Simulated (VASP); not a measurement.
# ZnSe (F-43m) in VASP: single point with LDA

Aim: the single point of ZnSe with LDA.

Program: VASP 6.6.1. These are calculated values, not measurements. Logs are shortened: lines on timing, memory, paths and dates and some standing lists are left out, and cuts for length are marked.

### 1 The cell of the first run

It takes space group F-43m (No. 216, cubic). Conventional cell: a = 5.568 Å, b = 5.568 Å, c = 5.568 Å, α = 90.00°, β = 90.00°, γ = 90.00°. Within 3.2 Å of Zn (site symmetry -43m) lie 4 Se at 2.41 Å. Se (site symmetry -43m) has 4 Zn at 2.41 Å within 3.2 Å.

### 2 Single point, LDA

Contents of INCAR:

```
SYSTEM = ZnSe
PREC     = Accurate       ! precision mode
ENCUT    = 500            ! plane-wave cutoff, eV
EDIFF    = 1E-6           ! SCF threshold, eV
ISMEAR   = 0              ! smearing method
SIGMA    = 0.02           ! smearing width, eV
LREAL    = .FALSE.        ! projectors in reciprocal space
LASPH    = .TRUE.         ! aspherical terms in the spheres
NELM     = 120            ! most SCF steps
ALGO     = Normal         ! electronic algorithm
ISIF     = 2              ! what is computed and relaxed
LWAVE    = .FALSE.        ! write WAVECAR
LCHARG   = .FALSE.        ! write CHGCAR
NBANDS   = 16             ! bands
GGA_COMPAT= .FALSE.
```

Contents of KPOINTS:

```
regular mesh
0
G
  6 6 6
  0 0 0
```

Contents of POSCAR:

```
ZnSe
1.0
    0.0000000000      2.7840363499      2.7840363499
    2.7840363499      0.0000000000      2.7840363499
    2.7840363499      2.7840363499      0.0000000000
Zn Se
1 1
Direct
    0.0000000000      0.0000000000      0.0000000000
    0.2500000000      0.2500000000      0.2500000000
```

Potentials or basis: VASP PAW LDA potentials, release 64 (Zn, Se).

Started as:

```sh
> cat potpaw_LDA.64/Zn/POTCAR potpaw_LDA.64/Se/POTCAR > POTCAR
> mpirun -np 1 vasp_std > vasp.out
```

OUTCAR:

```text
SYSTEM = ZnSe
   PREC = Accurate
   ENCUT = 500
   EDIFF = 1E-6
   ISMEAR = 0
   LREAL = .FALSE.
   LASPH = .TRUE.
   NELM = 120
   ISIF = 2

 ion  position               nearest neighbor table
   1  0.000  0.000  0.000-   2 2.41   2 2.41   2 2.41   2 2.41
   2  0.250  0.250  0.250-   1 2.41   1 2.41   1 2.41   1 2.41

  LATTYP: Found a face centered cubic cell.
 ALAT       =     5.5680726998

  Lattice vectors:

 A1 = (   0.0000000000,   2.7840363499,   2.7840363499)
 A2 = (   2.7840363499,   0.0000000000,   2.7840363499)
 A3 = (   2.7840363499,   2.7840363499,   0.0000000000)

Analysis of symmetry for initial positions (statically):
=====================================================================
 Subroutine PRICEL returns:
 Original cell was already a primitive cell.

 Routine SETGRP: Setting up the symmetry group for a
 face centered cubic supercell.

 Subroutine GETGRP returns: Found 24 space group operations
 (whereof 24 operations were pure point group operations)
 out of a pool of 48 trial point group operations.

The static configuration has the point symmetry T_d .

Analysis of symmetry for dynamics (positions and initial velocities):
=====================================================================
 Subroutine PRICEL returns:
 Original cell was already a primitive cell.

 Routine SETGRP: Setting up the symmetry group for a
 face centered cubic supercell.

 Subroutine GETGRP returns: Found 24 space group operations
 (whereof 24 operations were pure point group operations)
 out of a pool of 48 trial point group operations.

The dynamic configuration has the point symmetry T_d .

 Subroutine INISYM returns: Found 24 space group operations
 (whereof 24 operations are pure point group operations),
 and found     1 'primitive' translations

----------------------------------------------------------------------------------------

                                     Primitive cell

  volume of cell :      43.1573

  direct lattice vectors                    reciprocal lattice vectors
     0.000000000  2.784036350  2.784036350    -0.179595356  0.179595356  0.179595356
     2.784036350  0.000000000  2.784036350     0.179595356 -0.179595356  0.179595356
     2.784036350  2.784036350  0.000000000     0.179595356  0.179595356 -0.179595356

  length of vectors
     3.937221964  3.937221964  3.937221964     0.311068282  0.311068282  0.311068282

  position of ions in fractional coordinates (direct lattice)
     0.000000000  0.000000000  0.000000000
     0.250000000  0.250000000  0.250000000

  ion indices of the primitive-cell ions
   primitive index   ion index
                 1           1
                 2           2

----------------------------------------------------------------------------------------

 KPOINTS: regular mesh

Automatic generation of k-mesh.
 Grid dimensions read from file:
 generate k-points for:    6    6    6

 Generating k-lattice:

  Cartesian coordinates                     Fractional coordinates (reciprocal lattice)
    -0.029932559  0.029932559  0.029932559     0.166666667  0.000000000  0.000000000
     0.029932559 -0.029932559  0.029932559     0.000000000  0.166666667  0.000000000
     0.029932559  0.029932559 -0.029932559     0.000000000  0.000000000  0.166666667

  Length of vectors
     0.051844714  0.051844714  0.051844714

  Shift w.r.t. Gamma in fractional coordinates (k-lattice)
     0.000000000  0.000000000  0.000000000

 Subroutine IBZKPT returns following result:
 ===========================================

 Found     16 irreducible k-points:

 Following reciprocal coordinates:
            Coordinates               Weight
  0.000000  0.000000  0.000000      1.000000
  0.166667  0.000000  0.000000      8.000000
  0.333333  0.000000  0.000000      8.000000
  0.500000  0.000000  0.000000      4.000000
  0.166667  0.166667  0.000000      6.000000
  0.333333  0.166667  0.000000     24.000000
[... 8 lines left out ...]
 -0.333333  0.333333  0.166667     24.000000
 -0.333333  0.500000  0.166667     12.000000
   k-points           NKPTS =     16   k-points in BZ     NKDIM =     16   number of bands    NBANDS=     16
   number of dos      NEDOS =    301   number of ions     NIONS =      2
   total plane-waves  NPLWV =  27000
   dimension x,y,z NGX =    30 NGY =   30 NGZ =   30
   dimension x,y,z NGXF=    60 NGYF=   60 NGZF=   60
   ions per type =               1   1
   NGX,Y,Z   is equivalent  to a cutoff of  12.67, 12.67, 12.67 a.u.
   NGXF,Y,Z  is equivalent  to a cutoff of  25.33, 25.33, 25.33 a.u.
 SYSTEM =  ZnSe
   PREC   = accura    normal or accurate (medium, high low for compatibility)
   ISTART =      0    job   : 0-new  1-cont  2-samecut
   ICHARG =      2    charge: 1-file 2-atom 10-const
   ISPIN  =      1    spin polarized calculation?
   LNONCOLLINEAR =      F non collinear calculations
   LSORBIT =      F    spin-orbit coupling
   LASPH  =      T    aspherical Exc in radial PAW
   ENCUT  =  500.0 eV  36.75 Ry    6.06 a.u.   7.18  7.18  7.18*2*pi/ulx,y,z
   NELM   =    120;   NELMIN=  2; NELMDL= -5     # of ELM steps
   EDIFF  = 0.1E-05   stopping-criterion for ELM
   LREAL  =      F    real-space projection
   EDIFFG = 0.1E-04   stopping-criterion for IOM
   NSW    =      0    number of steps for IOM
   IBRION =     -1    ionic relax: 0-MD 1-quasi-New 2-CG
   NFREE  =      0    steps in history (QN), initial steepest desc. (CG)
   ISIF   =      2    stress and relaxation
   ISYM   =      2    0-nonsym 1-usesym 2-fastsym
   POTIM  = 0.5000    time-step for ionic-motion
   TEBEG  =    0.0;   TEEND  =   0.0 temperature during run
   PSTRESS=    0.0 pullay stress
   NELECT =      18.0000    total number of electrons
   NUPDOWN=      -1.0000    fix difference up-down
   EMIN   =  10.00;   EMAX   =-10.00  energy-range for DOS
   EFERMI =   0.00;   METHOD = LEGACY
   ISMEAR =     0;   SIGMA  =   0.02  broadening in eV -4-tet -1-fermi 0-gaus
   EFERMI_NEDOS =   21; number of points for ismear=-14 and -15
   IALGO  =     38    algorithm
   IMIX   =      4    mixing-type and parameters
     AMIX     =   0.40;   BMIX     =  1.00
     AMIX_MAG =   1.60;   BMIX_MAG =  1.00
  volume/ion in A,a.u.               =      21.58       145.62
  Fermi-wavevector in a.u.,A,eV,Ry     =   1.223153  2.311424 20.355719  1.496103
  Thomas-Fermi vector in A             =   2.358274
   LORBIT       =      0    0 simple, 1 ext, 2 COOP (PROOUT), +10 PAW based schemes
   GGA     = CA    functional components
   LHFCALC =     F    Hartree Fock is set to
   AEXX    =    0.0000 exact exchange contribution
   IVDW    =     0    specifies the selected vdW correction
   LEPSILON=     F    determine dielectric tensor
   LRPA    =     F    only Hartree local field effects (RPA)
 non-spin polarized calculation
 Gauss-broadening in eV      SIGMA  =   0.02
  energy-cutoff  :      500.00
  volume of cell :       43.16
 maximum number of plane-waves:      1113
 NGX is ok and might be reduce to    30

 number of electron      17.9999987 magnetization

 Free energy of the ion-electron system (eV)
  ---------------------------------------------------
  ext. energy  EPLUGINS =         0.00000000
  ---------------------------------------------------
  free energy    TOTEN  =        -7.36525365 eV

  energy without entropy =       -7.36525365  energy(sigma->0) =       -7.36525365

 E-fermi :   2.1132     XC(G=0):  -9.9357

 val. band max:        1.9932351671   @ k =   0.0000   0.0000   0.0000
 cond. band min:       3.2794360186   @ k =   0.0000   0.0000   0.0000
 fundamental gap:      1.2862008515
 Fermi energy:         2.1132238566

 k-point     1 :       0.0000    0.0000    0.0000
  band No.  band energies     occupation
      1     -11.6512      2.00000
      2      -4.8950      2.00000
      3      -4.8950      2.00000
      4      -4.8950      2.00000
      5      -4.4871      2.00000
      6      -4.4871      2.00000
[... 8 lines left out ...]
     15      13.5810      0.00000
     16      13.5810      0.00000

 k-point     2 :       0.1667    0.0000    0.0000
  band No.  band energies     occupation
      1     -11.4570      2.00000
      2      -4.8836      2.00000
      3      -4.8656      2.00000
      4      -4.8656      2.00000
      5      -4.4894      2.00000
      6      -4.4894      2.00000
[... 8 lines left out ...]
     15      12.4587      0.00000
     16      12.9219      0.00000

 k-point     3 :       0.3333    0.0000    0.0000
  band No.  band energies     occupation
      1     -11.0165      2.00000
      2      -4.8166      2.00000
      3      -4.8166      2.00000
      4      -4.7295      2.00000
      5      -4.4802      2.00000
      6      -4.4802      2.00000
[... 8 lines left out ...]
     15      13.0920      0.00000
     16      13.0920      0.00000

 k-point     4 :       0.5000    0.0000    0.0000
  band No.  band energies     occupation
      1     -10.7615      2.00000
      2      -4.7992      2.00000
      3      -4.7992      2.00000
      4      -4.4664      2.00000
      5      -4.4664      2.00000
      6      -4.3074      2.00000
[... 8 lines left out ...]
     15      15.2653      0.00000
     16      15.2653      0.00000

 k-point     5 :       0.1667    0.1667    0.0000
  band No.  band energies     occupation
      1     -11.3919      2.00000
      2      -4.9155      2.00000
      3      -4.8376      2.00000
      4      -4.8376      2.00000
      5      -4.5086      2.00000
      6      -4.4735      2.00000
[... 8 lines left out ...]
     15      13.9828      0.00000
     16      14.0605      0.00000

 k-point     6 :       0.3333    0.1667    0.0000
  band No.  band energies     occupation
      1     -11.0291      2.00000
      2      -4.8709      2.00000
      3      -4.7791      2.00000
      4      -4.7615      2.00000
      5      -4.5016      2.00000
      6      -4.4620      2.00000
[... 8 lines left out ...]
     15      14.3147      0.00000
     16      14.5461      0.00000

 k-point     7 :       0.5000    0.1667    0.0000
  band No.  band energies     occupation
      1     -10.6938      2.00000
      2      -4.8016      2.00000
      3      -4.7544      2.00000
      4      -4.5542      2.00000
      5      -4.4624      2.00000
      6      -4.3360      2.00000
[... 8 lines left out ...]
     15      14.8456      0.00000
     16      15.3132      0.00000

 k-point     8 :      -0.3333    0.1667    0.0000
  band No.  band energies     occupation
      1     -10.7798      2.00000
      2      -4.7938      2.00000
      3      -4.7745      2.00000
      4      -4.5900      2.00000
      5      -4.4921      2.00000
      6      -4.4279      2.00000
[... 8 lines left out ...]
     15      13.6870      0.00000
     16      15.2606      0.00000

 k-point     9 :      -0.1667    0.1667    0.0000
  band No.  band energies     occupation
      1     -11.1767      2.00000
      2      -4.8440      2.00000
      3      -4.8294      2.00000
      4      -4.8122      2.00000
      5      -4.5051      2.00000
      6      -4.4694      2.00000
[... 8 lines left out ...]
     15      13.2528      0.00000
     16      14.7183      0.00000

 k-point    10 :       0.3333    0.3333    0.0000
  band No.  band energies     occupation
      1     -10.8017      2.00000
      2      -4.9128      2.00000
      3      -4.6991      2.00000
      4      -4.6991      2.00000
      5      -4.4889      2.00000
      6      -4.4461      2.00000
[... 8 lines left out ...]
     15      15.1166      0.00000
     16      17.4423      0.00000

 k-point    11 :       0.5000    0.3333    0.0000
  band No.  band energies     occupation
      1     -10.5429      2.00000
      2      -4.8445      2.00000
      3      -4.6602      2.00000
      4      -4.6260      2.00000
      5      -4.4476      2.00000
      6      -4.3158      2.00000
[... 8 lines left out ...]
     15      15.6746      0.00000
     16      16.5554      0.00000

 k-point    12 :      -0.3333    0.3333    0.0000
  band No.  band energies     occupation
      1     -10.5345      2.00000
      2      -4.7968      2.00000
      3      -4.6952      2.00000
      4      -4.5373      2.00000
      5      -4.4790      2.00000
      6      -4.2271      2.00000
[... 8 lines left out ...]
     15      13.1951      0.00000
     16      17.7652      0.00000

 k-point    13 :       0.5000    0.5000    0.0000
  band No.  band energies     occupation
      1     -10.4583      2.00000
      2      -4.8901      2.00000
      3      -4.6139      2.00000
      4      -4.6139      2.00000
      5      -4.4325      2.00000
      6      -4.2858      2.00000
[... 8 lines left out ...]
     15      16.1452      0.00000
     16      16.6166      0.00000

 k-point    14 :       0.5000    0.3333    0.1667
  band No.  band energies     occupation
      1     -10.7091      2.00000
      2      -4.8048      2.00000
      3      -4.7453      2.00000
      4      -4.6394      2.00000
      5      -4.4702      2.00000
      6      -4.4155      2.00000
[... 8 lines left out ...]
     15      15.0167      0.00000
     16      16.5631      0.00000

 k-point    15 :      -0.3333    0.3333    0.1667
  band No.  band energies     occupation
      1     -10.5345      2.00000
      2      -4.7789      2.00000
      3      -4.7118      2.00000
      4      -4.5302      2.00000
      5      -4.4959      2.00000
      6      -4.2083      2.00000
[... 8 lines left out ...]
     15      15.1805      0.00000
     16      16.2839      0.00000

 k-point    16 :      -0.3333    0.5000    0.1667
  band No.  band energies     occupation
      1     -10.4539      2.00000
      2      -4.8042      2.00000
      3      -4.6560      2.00000
      4      -4.5784      2.00000
      5      -4.4720      2.00000
      6      -4.1744      2.00000
[... 8 lines left out ...]
     15      16.0048      0.00000
     16      16.3138      0.00000

------------------------ aborting loop because EDIFF is reached ----------------------------------------

  FORCE on cell =-STRESS in cart. coord.  units (eV):
  Direction    XX          YY          ZZ          XY          YZ          ZX
  --------------------------------------------------------------------------------------
  -------------------------------------------------------------------------------------
  Total        0.0999738      0.0999738      0.0999738      0.0000000      0.0000000     -0.0000000
  in kB        3.7114371      3.7114371      3.7114371      0.0000000      0.0000000     -0.0000000
  external PRESSURE =       3.7114371 kB  Pullay stress =       0.0000000 kB

 VOLUME and BASIS-vectors are now :
 -----------------------------------------------------------------------------
  energy-cutoff  :      500.00
  volume of cell :       43.16
      direct lattice vectors                 reciprocal lattice vectors
     0.000000000  2.784036350  2.784036350    -0.179595356  0.179595356  0.179595356
     2.784036350  0.000000000  2.784036350     0.179595356 -0.179595356  0.179595356
     2.784036350  2.784036350  0.000000000     0.179595356  0.179595356 -0.179595356

 POSITION                                       TOTAL-FORCE (eV/Angst)
 -----------------------------------------------------------------------------------
      0.00000      0.00000      0.00000         0.000000     -0.000000      0.000000
      1.39202      1.39202      1.39202        -0.000000      0.000000     -0.000000
 -----------------------------------------------------------------------------------
    total drift:                               -0.000000     -0.000000      0.000000

  FREE ENERGIE OF THE ION-ELECTRON SYSTEM (eV)
  ---------------------------------------------------
  free  energy   TOTEN  =        -7.3652536452 eV

  energy  without entropy=       -7.3652536452  energy(sigma->0) =       -7.36525365
```

It took 12 s on 1 thread of Intel Xeon (Emerald Rapids), shared host; peak memory 0.15 GiB.

Results:

```
Free energy            : -7.3653 eV
Pressure               : 0.4 GPa
Band gap on the k mesh : 1.29 eV
```

Levels at points of the mesh, in eV from the valence-band top:
```tsv
k point	band 7	band 8	band 9	band 10	band 11	band 12
(0.00, 0.00, 0.00)	0.00	0.00	0.00	1.29	5.68	5.68
(0.50, 0.00, 0.00)	-5.64	-0.96	-0.96	2.46	6.27	6.27
(0.50, 0.50, 0.00)	-5.07	-2.40	-2.40	2.68	3.31	10.92
```
